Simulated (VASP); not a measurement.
# Tl2Te2S (P6/mmm) in VASP: relaxation of cell and atoms with PBE

Aim: the relaxation of cell and atoms of Tl2Te2S with PBE.

All numbers are computed with VASP 6.6.1; they aren't measurements. Logs are shortened: lines on timing, memory, paths and dates and some standing lists are left out, and cuts for length are marked.

## (1) The cell of the first run

The structure is hexagonal, space group P6/mmm (No. 191). The conventional cell has a = 4.385 Å, b = 4.385 Å, c = 9.145 Å, α = 90.00°, β = 90.00°, γ = 120.00°. Within 3.3 Å of Tl (site symmetry 6mm) lie 1 S at 2.53 Å and 6 Te at 3.25 Å. Within 3.3 Å of Te (site symmetry -6m2) lie 3 Te at 2.53 Å and 6 Tl at 3.25 Å. S (site symmetry 6/mmm) has 2 Tl at 2.53 Å within 3.3 Å.

The cell was generated, and may not be a known phase.

## (2) Relaxation of cell and atoms, PBE

File INCAR:

```
ALGO     = Normal         # electronic algorithm
EDIFF    = 1E-7           # SCF threshold, eV
EDIFFG   = -0.08          # ionic threshold
ENCUT    = 500            # plane-wave cutoff, eV
GGA      = PE             # functional
GGA_COMPAT= False        
IBRION   = 2              # ionic algorithm
ISIF     = 3              # what is computed and relaxed
ISMEAR   = 0              # smearing method
LASPH    = True           # aspherical terms in the spheres
LCHARG   = False          # write CHGCAR
LREAL    = False          # projectors in reciprocal space
LWAVE    = False          # write WAVECAR
NELM     = 120            # most SCF steps
NELMIN   = 4            
NSW      = 36             # ionic steps
PREC     = Accurate       # precision mode
SIGMA    = 0.15           # smearing width, eV
```

File KPOINTS:

```
k-points
0
Gamma
  3 3 2
```

File POSCAR:

```
Tl2Te2S
1.0
    4.3854308200      0.0000000000      0.0000000000
   -2.1927154100      3.7978945000      0.0000000000
    0.0000000000      0.0000000000      9.1445556800
Tl Te S
2 2 1
Direct
    0.0000000000      0.0000000000      0.2766967300
    0.0000000000      0.0000000000      0.7233032700
    0.3333333300      0.6666666700      0.5000000000
    0.6666666700      0.3333333300      0.5000000000
    0.0000000000      0.0000000000      0.0000000000
```

Potentials or basis: VASP PAW PBE potentials, release 64 (Tl_d, Te, S).

On the command line:

```console
> cat potpaw_PBE.64/Tl_d/POTCAR potpaw_PBE.64/Te/POTCAR potpaw_PBE.64/S/POTCAR > POTCAR
> mpirun -np 1 vasp_std > vasp.out
```

OUTCAR:

```text
EDIFF = 1E-7
   EDIFFG = -0.08
   ENCUT = 500
   GGA = PE
   IBRION = 2
   ISIF = 3
   ISMEAR = 0
   LASPH = True
   LREAL = False
   NELM = 120
   NELMIN = 4
   NSW = 36
   PREC = Accurate

 ion  position               nearest neighbor table
   1  0.000  0.000  0.277-   5 2.53   4 3.25   3 3.25   4 3.25   3 3.25   4 3.25   3 3.25   2 4.08

   2  0.000  0.000  0.723-   5 2.53   4 3.25   3 3.25   4 3.25   3 3.25   4 3.25   3 3.25   1 4.08

   3  0.333  0.667  0.500-   4 2.53   4 2.53   4 2.53   1 3.25   2 3.25   2 3.25   1 3.25   2 3.25
                             1 3.25
   4  0.667  0.333  0.500-   3 2.53   3 2.53   3 2.53   1 3.25   2 3.25   1 3.25   2 3.25   1 3.25
                             2 3.25
   5  0.000  0.000  0.000-   1 2.53   2 2.53

  LATTYP: Found a hexagonal cell.
 ALAT       =     4.3854308200
 C/A-ratio  =     2.0852126177

  Lattice vectors:

 A1 = (   4.3854308200,   0.0000000000,   0.0000000000)
 A2 = (  -2.1927154100,   3.7978945000,   0.0000000000)
 A3 = (   0.0000000000,   0.0000000000,   9.1445556800)

Analysis of symmetry for initial positions (statically):
=====================================================================
 Subroutine PRICEL returns:
 Original cell was already a primitive cell.

 Routine SETGRP: Setting up the symmetry group for a
 hexagonal supercell.

 Subroutine GETGRP returns: Found 24 space group operations
 (whereof 24 operations were pure point group operations)
 out of a pool of 24 trial point group operations.

The static configuration has the point symmetry D_6h.

Analysis of symmetry for dynamics (positions and initial velocities):
=====================================================================
 Subroutine PRICEL returns:
 Original cell was already a primitive cell.

 Routine SETGRP: Setting up the symmetry group for a
 hexagonal supercell.

 Subroutine GETGRP returns: Found 24 space group operations
 (whereof 24 operations were pure point group operations)
 out of a pool of 24 trial point group operations.

The dynamic configuration has the point symmetry D_6h.

 Subroutine INISYM returns: Found 24 space group operations
 (whereof 24 operations are pure point group operations),
 and found     1 'primitive' translations

----------------------------------------------------------------------------------------

                                     Primitive cell

  volume of cell :     152.3063

  direct lattice vectors                    reciprocal lattice vectors
     4.385430820  0.000000000  0.000000000     0.228027768  0.131651893  0.000000000
    -2.192715410  3.797894500  0.000000000     0.000000000  0.263303786  0.000000000
     0.000000000  0.000000000  9.144555680     0.000000000  0.000000000  0.109354684

  length of vectors
     4.385430820  4.385430823  9.144555680     0.263303786  0.263303786  0.109354684

[... 71 lines left out ...]
   IBRION =      2    ionic relax: 0-MD 1-quasi-New 2-CG
   NFREE  =      1    steps in history (QN), initial steepest desc. (CG)
   ISIF   =      3    stress and relaxation
   ISYM   =      2    0-nonsym 1-usesym 2-fastsym
   POTIM  = 0.5000    time-step for ionic-motion
   TEBEG  =    0.0;   TEEND  =   0.0 temperature during run
   PSTRESS=    0.0 pullay stress
   NELECT =      44.0000    total number of electrons
   NUPDOWN=      -1.0000    fix difference up-down
   EMIN   =  10.00;   EMAX   =-10.00  energy-range for DOS
   EFERMI =   0.00;   METHOD = LEGACY
   ISMEAR =     0;   SIGMA  =   0.15  broadening in eV -4-tet -1-fermi 0-gaus
   EFERMI_NEDOS =   21; number of points for ismear=-14 and -15
   IALGO  =     38    algorithm
   IMIX   =      4    mixing-type and parameters
     AMIX     =   0.40;   BMIX     =  1.00
     AMIX_MAG =   1.60;   BMIX_MAG =  1.00
  volume/ion in A,a.u.               =      30.46       205.56
  Fermi-wavevector in a.u.,A,eV,Ry     =   1.082231  2.045119 15.935457  1.171223
  Thomas-Fermi vector in A             =   2.218267
   LORBIT       =      0    0 simple, 1 ext, 2 COOP (PROOUT), +10 PAW based schemes
   GGA     = PE    functional components
   LHFCALC =     F    Hartree Fock is set to
   AEXX    =    0.0000 exact exchange contribution
   IVDW    =     0    specifies the selected vdW correction
   LEPSILON=     F    determine dielectric tensor
   LRPA    =     F    only Hartree local field effects (RPA)
 conjugate gradient relaxation of ions
 non-spin polarized calculation
 Gauss-broadening in eV      SIGMA  =   0.15
  energy-cutoff  :      500.00
  volume of cell :      152.31
 maximum number of plane-waves:      3900
 NGX is ok and might be reduce to    32

--------------------------------------- Ionic step        1  -------------------------------------------

 number of electron      44.0000005 magnetization

 Free energy of the ion-electron system (eV)
  ---------------------------------------------------
  ext. energy  EPLUGINS =         0.00000000
  ---------------------------------------------------
  free energy    TOTEN  =        -9.27651612 eV

  energy without entropy =       -9.23365821  energy(sigma->0) =       -9.25508717

 E-fermi :   5.2838     XC(G=0):  -8.9146

 val. band max:        5.1052908618   @ k =   0.3333   0.3333   0.0000
 cond. band min:       5.2943433201   @ k =   0.0000   0.0000   0.0000
 fundamental gap:      0.1890524583
 Fermi energy:         5.2837846663

 k-point     1 :       0.0000    0.0000    0.0000
  band No.  band energies     occupation
      1     -11.1347      2.00000
      2      -7.0226      2.00000
      3      -6.2030      2.00000
      4      -6.1834      2.00000
      5      -6.1834      2.00000
      6      -6.1411      2.00000
[... 273 lines left out ...]
  FREE ENERGIE OF THE ION-ELECTRON SYSTEM (eV)
  ---------------------------------------------------
  free  energy   TOTEN  =       -14.0461637761 eV

  energy  without entropy=      -14.0066182340  energy(sigma->0) =      -14.02639101

[... ionic steps 4 to 12 ...]

--------------------------------------- Ionic step       13  -------------------------------------------

 number of electron      43.9999975 magnetization

------------------------ aborting loop because EDIFF is reached ----------------------------------------
[... 73 lines left out ...]
--------------------------------------- Ionic step       15  -------------------------------------------

 number of electron      43.9999972 magnetization

 Free energy of the ion-electron system (eV)
  ---------------------------------------------------
  ext. energy  EPLUGINS =         0.00000000
  ---------------------------------------------------
  free energy    TOTEN  =       -14.17899748 eV

  energy without entropy =      -14.16652267  energy(sigma->0) =      -14.17276007

 E-fermi :   1.9504     XC(G=0):  -7.3889

 val. band max:        1.9500610534   @ k =   0.0000   0.0000   0.0000
 cond. band min:       2.2092003327   @ k =   0.3333  -0.0000   0.0000
 fundamental gap:      0.2591392793
 Fermi energy:         1.9503654834

 k-point     1 :       0.0000    0.0000    0.0000
  band No.  band energies     occupation
      1     -10.5904      2.00000
      2     -10.3252      2.00000
      3      -9.2343      2.00000
      4      -9.1499      2.00000
      5      -9.1499      2.00000
      6      -9.1258      2.00000
[... 195 lines left out ...]
  FREE ENERGIE OF THE ION-ELECTRON SYSTEM (eV)
  ---------------------------------------------------
  free  energy   TOTEN  =       -14.1789974804 eV

  energy  without entropy=      -14.1665226656  energy(sigma->0) =      -14.17276007

 reached required accuracy - stopping structural energy minimisation
```

CONTCAR:

```text
Tl2Te2S
   1.00000000000000
     5.4030182669688012   -0.0000000000000000    0.0000000000000000
    -2.7015091334844006    4.6791510820597688    0.0000000000000000
     0.0000000000000000   -0.0000000000000000    8.5401609393869364
  Tl              Te              S
     2     2     1
Direct
     0.0000000000000000    0.0000000000000000    0.2921741254691291
     0.0000000000000000    0.0000000000000000    0.7078258745308709
     0.3333333300000021    0.6666666699999979    0.5000000000000000
     0.6666666699999979    0.3333333300000021    0.5000000000000000
     0.0000000000000000    0.0000000000000000    0.0000000000000000

  0.00000000E+00  0.00000000E+00  0.00000000E+00
  0.00000000E+00  0.00000000E+00  0.00000000E+00
  0.00000000E+00  0.00000000E+00  0.00000000E+00
  0.00000000E+00  0.00000000E+00  0.00000000E+00
  0.00000000E+00  0.00000000E+00  0.00000000E+00
```

Run time: 8.3 min. Hardware: 1 thread of Intel Xeon (Emerald Rapids), shared host; peak memory 0.27 GiB.

What came out:

```
Free energy                           : -14.1790 eV
Relaxed volume                        : 43.18 Å³/atom
Relaxed cell                          : a = 5.403 Å, b = 5.403 Å, c = 8.540 Å, α = 90.00°, β = 90.00°, γ = 120.00°
Space group after relaxing (to 0.1 Å) : P6/mmm (No. 191)
Energy gained by relaxing             : 980.5 meV/atom
Ionic steps                           : 15
Pressure after relaxing               : 0.0 GPa
Largest force after relaxing          : 0.048 eV/Å
Band gap on the k mesh                : zero (bands 22 and 23 overlap by 0.85 eV)
```

Forces on the atoms (eV/Å):
```
Tl   0.000  0.000 -0.048
Tl   0.000  0.000  0.048
Te   0.000  0.000  0.000
Te   0.000  0.000  0.000
S    0.000  0.000  0.000
```

Step by step:
| step | energy change (eV) | largest force (eV/Å) | pressure (GPa) | volume (Å³) |
| --- | --- | --- | --- | --- |
| 1 | 0.0000 | 1.8834 | 23.03 | 152.31 |
| 2 | -4.4857 | 0.1427 | -2.21 | 267.76 |
| 3 | -4.7696 | 0.2429 | -0.02 | 226.76 |
| 4 | -4.7776 | 0.2097 | -0.64 | 234.08 |
| 5 | -4.7789 | 0.2171 | -0.49 | 232.24 |
| 6 | -4.8236 | 0.1620 | -0.14 | 228.27 |
| 7 | -4.8255 | 0.2700 | -0.04 | 227.39 |
| 8 | -4.8330 | 0.2544 | -0.04 | 226.65 |
| 9 | -4.8532 | 0.2071 | -0.02 | 224.41 |
| 10 | -4.8840 | 0.1117 | 0.06 | 219.86 |
| 11 | -4.8878 | 0.1139 | 0.56 | 210.44 |
| 12 | -4.8985 | 0.0665 | 0.23 | 215.66 |
| 13 | -4.8997 | 0.0127 | 0.33 | 213.69 |
| 14 | -4.8858 | 0.1920 | -0.67 | 221.47 |
| 15 | -4.9025 | 0.0477 | 0.02 | 215.91 |

Final structure:
```
Tl Te S
1.0
     5.40302    0.00000    0.00000
    -2.70151    4.67915    0.00000
     0.00000    0.00000    8.54016
Tl Te S
2 2 1
Cartesian
  0.0000 0.0000 2.4952
  0.0000 0.0000 6.0449
  0.0000 3.1194 4.2701
  2.7015 1.5597 4.2701
  0.0000 0.0000 0.0000
```

Caveat: the k points lie up to 0.45 Å⁻¹ apart in the final cell, too coarse for converged energies and pressures of a metal; the volume moved by over 15 % at a fixed basis, so the end points are rough; spin-orbit coupling is left out, which moves the levels of the heavy elements; the relaxation stopped at a loose force limit of 0.08 eV/Å, so its end isn't a converged minimum.

The gap in the log of VASP goes by the Fermi energy; the results here count the filled bands.